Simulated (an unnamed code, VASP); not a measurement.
# Rh in VASP and in the unnamed code

INCAR

```
SYSTEM = Rh
PREC = Accurate ; ENCUT = 520
EDIFF = 1E-7 ; ISMEAR = 0
SIGMA = 0.15 ; LREAL = .FALSE.
LASPH = .TRUE. ; NELM = 100
ALGO = Fast ; ISIF = 2
LWAVE = .FALSE. ; LCHARG = .FALSE.
GGA = PE ; NBANDS = 14
```

The input KPOINTS:

```
Automatic mesh
0
G
  22 22 22
  0 0 0
```

Contents of POSCAR:

```
Rh
1.0
    0.0000000000      1.8920422500      1.8920422500
    1.9015500000     -0.0095077500      1.9015500000
    1.9015500000      1.9015500000     -0.0095077500
Rh
1
Direct
    0.0000000000      0.0000000000      0.0000000000
```

Input for the unnamed code:

```yaml
crystal:
  lattice:
    - [0.0, 1.89204225, 1.89204225]
    - [1.90155, -0.00950775, 1.90155]
    - [1.90155, 1.90155, -0.00950775]
  atoms:
    - { symbol: Rh, position: [0.0, 0.0, 0.0] }
basis:
  ecutwfc: 420
kpoints:
  mp_grid: { grid: [22, 22, 22] }
hamiltonian:
  xc: pbe
scf:
  occupations: { method: gaussian, width: 0.15 }
output:
  forces: true
  stress: true
  eigenvalues: true
```

Change from the starting cell: strain -0.0100 x Voigt [0, 0, 0, 1, 0, 0], atoms carried along.

Alike in both runs: task single point; functional PBE; k mesh 22 × 22 × 22; occupations gaussian, width 0.15 eV; no spin polarisation.

|  | VASP | unnamed code |
| --- | --- | --- |
| version | VASP 6.6.1 | unnamed code |
| potentials or method | VASP PAW PBE potentials, release 64 (Rh_pv) | scalar-relativistic, plane waves, PAW |
| plane-wave cutoff (eV) | 520 | 420 |
| valence electrons in the cell | 15 | 17 |

```csv
,VASP,unnamed code,unnamed code less VASP
gap on the k mesh at the Fermi level (eV),none,none,-
pressure (GPa),5.9,5.9,-0.05
"traceless stress, the component that is largest in VASP (GPa)",2.04,2.04,0.000
```

A gap of «none» marks a metal or a gap that the smearing closes. VASP's potentials hold 15 valence electrons a cell and the unnamed code's 17, so a difference there can come from the potentials and not from the codes.
